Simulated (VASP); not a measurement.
A run of VASP 6.6.1 is set up as follows.

The input INCAR:

```
SYSTEM = Cl
ALGO = Normal
EDIFF = 1E-8
ENCUT = 520
GGA = PE
ISIF = 2
ISMEAR = -1
LASPH = .True.
LCHARG = .False.
LEFG = .True.
LREAL = .False.
LWAVE = .False.
NBANDS = 14
NELM = 60
PREC = Accurate
SIGMA = 0.03
```

KPOINTS

```
k-points
0
Gamma
  19 19 10
  0 0 0
```

File POSCAR:

```
Cl
1.0
    3.6435282896      0.0000000000      0.0000000000
   -1.8217641448      3.1553880582      0.0000000000
    0.0000000000      0.0000000000      3.8978800704
Cl
2
Direct
    0.3333333333      0.6666666667      0.2500000000
    0.6666666667      0.3333333333      0.7500000000
```

Potentials or basis: VASP PAW PBE potentials, release 64 (Cl).

The run is started by

```console
$ cat potpaw_PBE.64/Cl/POTCAR > POTCAR
$ mpirun -np 1 vasp_std > vasp.out
```

(1) Estimate the band gap on the k mesh.

(2) Predict the pressure.

Results:

(1) zero (bands 7 and 8 overlap by 1.96 eV).

(2) 0.6 GPa.

Caveat: without QUAD_EFG the Cq values of the log hold for a quadrupole moment of 1 mb, not for the nuclei.

Time and hardware: the VASP run behind this (2 atoms in its input) took 94 s of wall time on one MPI rank of Intel Xeon Platinum 8488C (Sapphire Rapids). The host was shared with other jobs.
